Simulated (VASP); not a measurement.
# H7C17Cl3 in VASP: notebook

H7C17Cl3 is run at these levels: LDA; tasks: single point.

All numbers are computed with VASP 6.6.1; they aren't measurements. Logs are shortened: lines on timing, memory, paths and dates and some standing lists are left out, and cuts for length are marked.

## Step 1: The cell of the first run

The cell holds a slab with vacuum, 27 atoms: a = 5.049 Å, b = 5.049 Å, c = 16.486 Å, α = 90.00°, β = 90.00°, γ = 60.00°.

## Step 2: Single point, LDA

INCAR reads:

```
PREC = Accurate ; ENCUT = 520
EDIFF = 1E-6 ; ISMEAR = 0
SIGMA = 0.05 ; LREAL = False
LASPH = True ; NELM = 120
ALGO = Normal ; ISIF = 2
LWAVE = False ; LCHARG = True
GGA = CA ; LELF = True
LVHAR = True ; NBANDS = 67
GGA_COMPAT = False ; NELMDL = -8
```

KPOINTS reads:

```
regular mesh
0
Gamma
  3 3 1
```

POSCAR reads:

```
H7C17Cl3
1.0
    5.0487420000      0.0000000000      0.0000000000
    2.5243710000      4.3723390000      0.0000000000
    0.0000000000      0.0000000000     16.4864260000
H C Cl
7 17 3
Direct
    0.1666667848      0.1666666285      0.0606559602
    0.6666667848      0.1666666285      0.0606559602
    0.1666666285      0.6666667429      0.0606559602
    0.6666666285      0.6666667429      0.0606559602
    0.8134545655      0.8182496828      0.4146466311
    0.0227382471      0.7717690691      0.5600102169
    0.1068380676      1.0403447674      0.5062281540
    0.1666667848      0.1666666285      0.1273775165
    0.6666667848      0.1666666285      0.1273775165
    0.1666666285      0.6666667429      0.1273775165
    0.6666666285      0.6666667429      0.1273775165
   -0.1666666285      0.3333332571      0.1586326230
    0.3333333715      0.3333332571      0.1586326230
   -0.1666665867      0.8333333715      0.1586326230
    0.3333334133      0.8333333715      0.1586326230
   -0.1612964626      0.3371399153      0.2588365726
    0.3357209716      0.3386706749      0.2531657255
   -0.1602998705      0.8346390799      0.2537986098
    0.3344780093      0.8331270745      0.2533563066
    0.0035414313      0.0050021282      0.2744164199
    0.5018978473      0.0019300882      0.2796385948
    0.0076661944      0.5051259749      0.2825168414
    0.5065013880      0.5019956138      0.2737613355
    0.1765581518      0.8005092926      0.5185461664
    0.4612967213     -0.0082868689      0.3890951865
    0.1314318484      0.6173302207      0.4138430003
    0.5529584915      0.5936497605      0.5519631726
```

Potentials or basis: VASP PAW LDA potentials, release 64 (H, C, Cl).

Started as:

```bash
> cat potpaw_LDA.64/H/POTCAR potpaw_LDA.64/C/POTCAR potpaw_LDA.64/Cl/POTCAR > POTCAR
> mpirun -np 1 vasp_std > vasp.out
```

OUTCAR:

```text
PREC = Accurate
   ENCUT = 520
   EDIFF = 1E-6
   ISMEAR = 0
   LREAL = False
   LASPH = True
   NELM = 120
   ISIF = 2
   GGA = CA
   NELMDL = -8

 ion  position               nearest neighbor table
   1  0.167  0.167  0.061-   8 1.10
   2  0.667  0.167  0.061-   9 1.10
   3  0.167  0.667  0.061-  10 1.10
   4  0.667  0.667  0.061-  11 1.10
   5  0.813  0.818  0.415-  26 1.41  25 1.60
   6  0.023  0.772  0.560-  24 1.10
   7  0.107  0.040  0.506-  24 1.10
   8  0.167  0.167  0.127-   1 1.10  13 1.55  15 1.55  12 1.55
   9  0.667  0.167  0.127-   2 1.10  12 1.55  14 1.55  13 1.55
  10  0.167  0.667  0.127-   3 1.10  14 1.55  15 1.55  13 1.55
  11  0.667  0.667  0.127-   4 1.10  15 1.55  14 1.55  12 1.55
  12  0.833  0.333  0.159-   9 1.55   8 1.55  11 1.55  16 1.65
  13  0.333  0.333  0.159-   8 1.55   9 1.55  10 1.55  17 1.56
  14  0.833  0.833  0.159-  10 1.55   9 1.55  11 1.55  18 1.57
  15  0.333  0.833  0.159-  11 1.55   8 1.55  10 1.55  19 1.56
  16  0.839  0.337  0.259-  23 1.47  20 1.47  22 1.52  12 1.65
  17  0.336  0.339  0.253-  23 1.50  22 1.51  21 1.54  13 1.56
  18  0.840  0.835  0.254-  20 1.50  22 1.52  21 1.54  14 1.57
  19  0.334  0.833  0.253-  23 1.49  20 1.49  21 1.53  15 1.56
  20  0.004  0.005  0.274-  16 1.47  19 1.49  18 1.50
  21  0.502  0.002  0.280-  19 1.53  17 1.54  18 1.54  25 1.82
  22  0.008  0.505  0.283-  17 1.51  18 1.52  16 1.52
  23  0.507  0.502  0.274-  16 1.47  19 1.49  17 1.50
  24  0.177  0.801  0.519-   6 1.10   7 1.10  27 1.74  26 2.02
  25  0.461  0.992  0.389-   5 1.60  21 1.82
  26  0.131  0.617  0.414-   5 1.41  24 2.02
  27  0.553  0.594  0.552-  24 1.74

  LATTYP: Found a hexagonal cell.
 ALAT       =     5.0487421480
 C/A-ratio  =     3.2654521694

  Lattice vectors:

 A1 = (  -2.5243710000,  -4.3723390000,   0.0000000000)
 A2 = (   5.0487420000,   0.0000000000,   0.0000000000)
 A3 = (   0.0000000000,   0.0000000000,  16.4864260000)

Analysis of symmetry for initial positions (statically):
=====================================================================
 Subroutine PRICEL returns:
 Original cell was already a primitive cell.

 Routine SETGRP: Setting up the symmetry group for a
 hexagonal supercell.

 Subroutine GETGRP returns: Found  1 space group operations
 (whereof  1 operations were pure point group operations)
 out of a pool of 24 trial point group operations.

The static configuration has the point symmetry C_1 .

Analysis of symmetry for dynamics (positions and initial velocities):
=====================================================================
 Subroutine PRICEL returns:
 Original cell was already a primitive cell.

 Routine SETGRP: Setting up the symmetry group for a
 hexagonal supercell.

 Subroutine GETGRP returns: Found  1 space group operations
 (whereof  1 operations were pure point group operations)
 out of a pool of 24 trial point group operations.

The dynamic configuration has the point symmetry C_1 .

 Subroutine INISYM returns: Found  1 space group operations
 (whereof  1 operations are pure point group operations),
 and found     1 'primitive' translations

----------------------------------------------------------------------------------------

                                     Primitive cell

  volume of cell :     363.9347

  direct lattice vectors                    reciprocal lattice vectors
     5.048742000  0.000000000  0.000000000     0.198069143 -0.114355268  0.000000000
     2.524371000  4.372339000  0.000000000     0.000000000  0.228710537  0.000000000
     0.000000000  0.000000000 16.486426000     0.000000000  0.000000000  0.060655960

  length of vectors
     5.048742000  5.048742148 16.486426000     0.228710544  0.228710537  0.060655960

  position of ions in fractional coordinates (direct lattice)
     0.166666785  0.166666629  0.060655960
     0.666666785  0.166666629  0.060655960
     0.166666629  0.666666743  0.060655960
     0.666666629  0.666666743  0.060655960
     0.813454566  0.818249683  0.414646631
     0.022738247  0.771769069  0.560010217
[... 19 lines left out ...]
     0.131431848  0.617330221  0.413843000
     0.552958492  0.593649760  0.551963173

  ion indices of the primitive-cell ions
   primitive index   ion index
                 1           1
                 2           2
                 3           3
                 4           4
                 5           5
                 6           6
[... 19 lines left out ...]
                26          26
                27          27

----------------------------------------------------------------------------------------

 KPOINTS: regular mesh

Automatic generation of k-mesh.
 Grid dimensions read from file:
 generate k-points for:    3    3    1

 Generating k-lattice:

  Cartesian coordinates                     Fractional coordinates (reciprocal lattice)
     0.066023048 -0.038118423  0.000000000     0.333333333  0.000000000  0.000000000
     0.000000000  0.076236846  0.000000000     0.000000000  0.333333333  0.000000000
     0.000000000  0.000000000  0.060655960     0.000000000  0.000000000  1.000000000

  Length of vectors
     0.076236848  0.076236846  0.060655960

  Shift w.r.t. Gamma in fractional coordinates (k-lattice)
     0.000000000  0.000000000  0.000000000

 Subroutine IBZKPT returns following result:
 ===========================================

 Found      5 irreducible k-points:

 Following reciprocal coordinates:
            Coordinates               Weight
  0.000000  0.000000  0.000000      1.000000
  0.333333  0.000000  0.000000      2.000000
  0.333333  0.333333  0.000000      2.000000
  0.000000  0.333333  0.000000      2.000000
 -0.333333  0.333333  0.000000      2.000000
   k-points           NKPTS =      5   k-points in BZ     NKDIM =      5   number of bands    NBANDS=     67
   number of dos      NEDOS =    301   number of ions     NIONS =     27
   total plane-waves  NPLWV = 201600
   dimension x,y,z NGX =    40 NGY =   40 NGZ =  126
   dimension x,y,z NGXF=    80 NGYF=   80 NGZF=  252
   ions per type =               7  17   3
   NGX,Y,Z   is equivalent  to a cutoff of  13.17, 13.17, 12.71 a.u.
   NGXF,Y,Z  is equivalent  to a cutoff of  26.34, 26.34, 25.41 a.u.
 SYSTEM =  unknown system
   PREC   = accura    normal or accurate (medium, high low for compatibility)
   ISTART =      0    job   : 0-new  1-cont  2-samecut
   ICHARG =      2    charge: 1-file 2-atom 10-const
   ISPIN  =      1    spin polarized calculation?
   LNONCOLLINEAR =      F non collinear calculations
   LSORBIT =      F    spin-orbit coupling
   LASPH  =      T    aspherical Exc in radial PAW
   ENCUT  =  520.0 eV  38.22 Ry    6.18 a.u.   9.39  9.39 30.65*2*pi/ulx,y,z
   NELM   =    120;   NELMIN=  2; NELMDL= -8     # of ELM steps
   EDIFF  = 0.1E-05   stopping-criterion for ELM
   LREAL  =      F    real-space projection
   EDIFFG = 0.1E-04   stopping-criterion for IOM
   NSW    =      0    number of steps for IOM
   IBRION =     -1    ionic relax: 0-MD 1-quasi-New 2-CG
   NFREE  =      0    steps in history (QN), initial steepest desc. (CG)
   ISIF   =      2    stress and relaxation
   ISYM   =      2    0-nonsym 1-usesym 2-fastsym
   POTIM  = 0.5000    time-step for ionic-motion
   TEBEG  =    0.0;   TEEND  =   0.0 temperature during run
   PSTRESS=    0.0 pullay stress
   NELECT =      96.0000    total number of electrons
   NUPDOWN=      -1.0000    fix difference up-down
   EMIN   =  10.00;   EMAX   =-10.00  energy-range for DOS
   EFERMI =   0.00;   METHOD = LEGACY
   ISMEAR =     0;   SIGMA  =   0.05  broadening in eV -4-tet -1-fermi 0-gaus
   EFERMI_NEDOS =   21; number of points for ismear=-14 and -15
   IALGO  =     38    algorithm
   IMIX   =      4    mixing-type and parameters
     AMIX     =   0.40;   BMIX     =  1.00
     AMIX_MAG =   1.60;   BMIX_MAG =  1.00
  volume/ion in A,a.u.               =      13.48        90.96
  Fermi-wavevector in a.u.,A,eV,Ry     =   1.049923  1.984067 14.998220  1.102338
  Thomas-Fermi vector in A             =   2.184905
   LORBIT       =      0    0 simple, 1 ext, 2 COOP (PROOUT), +10 PAW based schemes
   GGA     = CA    functional components
   LHFCALC =     F    Hartree Fock is set to
   AEXX    =    0.0000 exact exchange contribution
   IVDW    =     0    specifies the selected vdW correction
   LEPSILON=     F    determine dielectric tensor
   LRPA    =     F    only Hartree local field effects (RPA)
 non-spin polarized calculation
 Gauss-broadening in eV      SIGMA  =   0.05
  energy-cutoff  :      520.00
  volume of cell :      363.93
 maximum number of plane-waves:      9829
 NGX is ok and might be reduce to    40
   NGX = 19   NGY = 19   NGZ = 61

 number of electron      95.9999999 magnetization

 Free energy of the ion-electron system (eV)
  ---------------------------------------------------
  ext. energy  EPLUGINS =         0.00000000
  ---------------------------------------------------
  free energy    TOTEN  =      -197.28058382 eV

  energy without entropy =     -197.27935245  energy(sigma->0) =     -197.27996813

 E-fermi :   2.2194     XC(G=0):  -6.9960

 val. band max:        2.1440959047   @ k =  -0.3333   0.3333   0.0000
 cond. band min:       2.2842657861   @ k =   0.0000   0.0000   0.0000
 fundamental gap:      0.1401698813
 Fermi energy:         2.2193779100

 k-point     1 :       0.0000    0.0000    0.0000
  band No.  band energies     occupation
      1     -19.1100      2.00000
      2     -17.2438      2.00000
      3     -16.3356      2.00000
      4     -15.4865      2.00000
      5     -15.0244      2.00000
      6     -13.8683      2.00000
[... 52 lines left out ...]
     59       6.8769      0.00000
     60       7.0897      0.00000

 k-point     2 :       0.3333    0.0000    0.0000
  band No.  band energies     occupation
      1     -18.4692      2.00000
      2     -16.9279      2.00000
      3     -16.5005      2.00000
      4     -16.1158      2.00000
      5     -15.4512      2.00000
      6     -14.9679      2.00000
[... 52 lines left out ...]
     59       7.3301      0.00000
     60       7.4000      0.00000

 k-point     3 :       0.3333    0.3333    0.0000
  band No.  band energies     occupation
      1     -18.4685      2.00000
      2     -17.0525      2.00000
      3     -16.4548      2.00000
      4     -16.1255      2.00000
      5     -15.3802      2.00000
      6     -14.9334      2.00000
[... 52 lines left out ...]
     59       7.3593      0.00000
     60       7.5140      0.00000

 k-point     4 :       0.0000    0.3333    0.0000
  band No.  band energies     occupation
      1     -18.4708      2.00000
      2     -16.9949      2.00000
      3     -16.4898      2.00000
      4     -16.1039      2.00000
      5     -15.3701      2.00000
      6     -15.0027      2.00000
[... 52 lines left out ...]
     59       7.3224      0.00000
     60       7.4680      0.00000

 k-point     5 :      -0.3333    0.3333    0.0000
  band No.  band energies     occupation
      1     -17.5802      2.00000
      2     -17.1011      2.00000
      3     -16.8701      2.00000
      4     -16.4487      2.00000
      5     -16.1313      2.00000
      6     -15.4538      2.00000
[... 52 lines left out ...]
     59       7.5356      0.00000
     60       7.7917      0.00000
 [bands above 60 left out]

------------------------ aborting loop because EDIFF is reached ----------------------------------------

  FORCE on cell =-STRESS in cart. coord.  units (eV):
  Direction    XX          YY          ZZ          XY          YZ          ZX
  --------------------------------------------------------------------------------------
  -------------------------------------------------------------------------------------
  Total       -5.1946636     -2.8327165     -1.8133298     -2.0052971      0.0054165     -0.0536527
  in kB      -22.8688584    -12.4706811     -7.9829584     -8.8280705      0.0238456     -0.2361994
  external PRESSURE =     -14.4408326 kB  Pullay stress =       0.0000000 kB

 VOLUME and BASIS-vectors are now :
 -----------------------------------------------------------------------------
  energy-cutoff  :      520.00
  volume of cell :      363.93
      direct lattice vectors                 reciprocal lattice vectors
     5.048742000  0.000000000  0.000000000     0.198069143 -0.114355268  0.000000000
     2.524371000  4.372339000  0.000000000     0.000000000  0.228710537  0.000000000
     0.000000000  0.000000000 16.486426000     0.000000000  0.000000000  0.060655960

 POSITION                                       TOTAL-FORCE (eV/Angst)
 -----------------------------------------------------------------------------------
      1.26219      0.72872      1.00000        -0.025907     -0.006447     -0.262073
      3.78656      0.72872      1.00000         0.035041      0.018693     -0.285183
      2.52437      2.91489      1.00000        -0.002938      0.004318     -0.246041
      5.04874      2.91489      1.00000        -0.017640     -0.019985     -0.257477
      6.17249      3.57766      6.83604         0.003291     -0.007946     -0.005557
      2.06303      3.37444      9.23257        -0.033475     -0.002294      0.025081
[... 19 lines left out ...]
      2.22194      2.69918      6.82279        -0.016158      0.001407      0.011094
      4.29034      2.59564      9.09990        -0.042990      0.025790     -0.019103
 -----------------------------------------------------------------------------------
    total drift:                                0.000016      0.000184     -0.000345

  FREE ENERGIE OF THE ION-ELECTRON SYSTEM (eV)
  ---------------------------------------------------
  free  energy   TOTEN  =      -197.2805838155 eV

  energy  without entropy=     -197.2793524455  energy(sigma->0) =     -197.27996813
```

Wall time 11 min (1 thread of Intel Xeon 8259CL, shared host); peak memory 0.4 GiB.

Results:

* Free energy: -197.2806 eV
* Largest force: 1.850 eV/Å
* Band gap on the k mesh: 0.14 eV (least direct gap 0.36 eV)

Forces on the atoms (eV/Å):
```
H   -0.026 -0.006 -0.262
H    0.035  0.019 -0.285
H   -0.003  0.004 -0.246
H   -0.018 -0.020 -0.257
H    0.003 -0.008 -0.006
H   -0.033 -0.002  0.025
H    0.012  0.045 -0.005
C   -0.017  0.084  1.706
C    0.056  0.021  1.803
C   -0.013 -0.006  1.812
C    0.076 -0.065  1.710
C    0.134  0.094 -1.594
C   -0.050 -0.203 -1.447
C   -0.218  0.061 -1.315
C    0.042  0.016 -1.850
C    0.014  0.008 -0.001
C   -0.005 -0.009  0.015
C   -0.012 -0.002  0.009
C    0.012  0.006  0.012
C   -0.003  0.003  0.036
C    0.000 -0.002  0.079
C   -0.011  0.000  0.039
C   -0.001 -0.003  0.043
C    0.073 -0.060  0.013
Cl   0.013 -0.003 -0.028
Cl  -0.016  0.001  0.011
Cl  -0.043  0.026 -0.019
```

Levels at points of the mesh, in eV from the valence-band top:
```csv
k point,band 46,band 47,band 48,band 49,band 50,band 51
"(0.00, 0.00, 0.00)",-1.76,-0.72,-0.22,0.14,1.59,2.24
```

Caveat: the k points lie up to 0.48 Å⁻¹ apart.

## Step 3: Single point, LDA

INCAR reads:

```
SYSTEM = H7C17Cl3
PREC     = Accurate       ! precision mode
ENCUT    = 520            ! plane-wave cutoff, eV
EDIFF    = 1E-6           ! SCF threshold, eV
ISMEAR   = 0              ! smearing method
SIGMA    = 0.05           ! smearing width, eV
LREAL    = .FALSE.        ! projectors in reciprocal space
LASPH    = .TRUE.         ! aspherical terms in the spheres
NELM     = 120            ! most SCF steps
ALGO     = Normal         ! electronic algorithm
ISIF     = 2              ! what is computed and relaxed
LWAVE    = .FALSE.        ! write WAVECAR
LCHARG   = .TRUE.         ! write CHGCAR
GGA      = CA             ! functional
LELF     = .TRUE.         ! ELF
LVHAR    = .TRUE.       
NBANDS   = 67             ! bands
GGA_COMPAT= .FALSE.      
NELMDL   = -8
```

KPOINTS reads:

```
regular mesh
0
G
  3 3 1
  0 0 0
```

POSCAR reads:

```
H7C17Cl3
1.0
    5.0487420000      0.0000000000      0.0000000000
    2.5243710000      4.3723390000      0.0000000000
    0.0000000000      0.0000000000     16.4864260000
H C Cl
7 17 3
Direct
    0.1666667848      0.1666666285      0.0606560209
    0.6666667848      0.1666666285      0.0606560209
    0.1666666285      0.6666667429      0.0606560209
    0.6666666285      0.6666667429      0.0606560209
    0.1709457633      0.1823186628      0.5556642173
    0.3675476811      0.2830711434      0.6300075589
    0.3245976130      0.4239481431      0.5277740003
    0.1666667848      0.1666666285      0.1273775165
    0.6666667848      0.1666666285      0.1273775165
    0.1666666285      0.6666667429      0.1273775165
    0.6666666285      0.6666667429      0.1273775165
   -0.1666666285      0.3333332571      0.1586326230
    0.3333333715      0.3333332571      0.1586326230
   -0.1666667848      0.8333333715      0.1586326230
    0.3333332152      0.8333333715      0.1586326230
   -0.1643991313      0.3248856047      0.2525455184
    0.3394351918      0.3249432398      0.2525207101
   -0.1636362071      0.8272848926      0.2598278729
    0.3332504880      0.8333205637      0.2522251942
    0.0032223952     -0.0073123333      0.2749284775
    0.5040291911     -0.0073516715      0.2748527789
    0.0100219017      0.4799964047      0.2835680699
    0.4990076639      0.5017868011      0.2820009018
    0.3575442862      0.2311067371      0.5659070074
    0.7075477729     -0.0942342302      0.5378293634
    0.0728638061      0.3566747684      0.3886380226
    0.4632939642      0.5787549867      0.3889344483
```

Potentials or basis: VASP PAW LDA potentials, release 64 (H, C, Cl).

Started as:

```bash
> cat potpaw_LDA.64/H/POTCAR potpaw_LDA.64/C/POTCAR potpaw_LDA.64/Cl/POTCAR > POTCAR
> mpirun -np 1 vasp_std > vasp.out
```

Run time: 9.9 min. Hardware: 1 thread of Intel Xeon 8259CL, shared host; peak memory 0.4 GiB.

It converged, with:

| Item | Value |
| --- | --- |
| Free energy | -199.5880 eV |
| Largest force | 1.975 eV/Å |
| Band gap on the k mesh | 0.19 eV |

Forces in eV/Å, atoms in the order of the input:
```
H    0.000  0.029 -0.295
H    0.000 -0.074 -0.292
H   -0.032  0.031 -0.359
H    0.031  0.031 -0.361
H   -0.049 -0.007 -0.007
H    0.005  0.005  0.050
H    0.011  0.031 -0.026
C   -0.001 -0.044  1.718
C    0.001 -0.026  1.902
C   -0.017 -0.008  1.663
C    0.016 -0.009  1.660
C   -0.190  0.311 -1.347
C    0.194  0.312 -1.356
C   -0.005 -0.478 -1.205
C    0.000 -0.071 -1.974
C   -0.005  0.016  0.013
C    0.005  0.016  0.014
C    0.000 -0.028  0.006
C   -0.001 -0.012  0.032
C    0.003  0.001  0.038
C   -0.002  0.001  0.038
C    0.000 -0.008  0.105
C    0.002  0.007  0.117
C    0.064 -0.080 -0.033
Cl  -0.032  0.050  0.017
Cl   0.001  0.012 -0.051
Cl  -0.002 -0.008 -0.065
```

Levels at points of the mesh, in eV from the valence-band top:
| k point | band 44 | band 45 | band 46 | band 47 | band 48 | band 49 | band 50 | band 51 | band 52 | band 53 |
| --- | --- | --- | --- | --- | --- | --- | --- | --- | --- | --- |
| (0.00, 0.00, 0.00) | -2.87 | -2.12 | -1.84 | -1.54 | 0.00 | 0.19 | 1.63 | 2.82 | 2.96 | 3.26 |

Caveat: the k points lie up to 0.48 Å⁻¹ apart.

(Continued in part 2 of 2.)
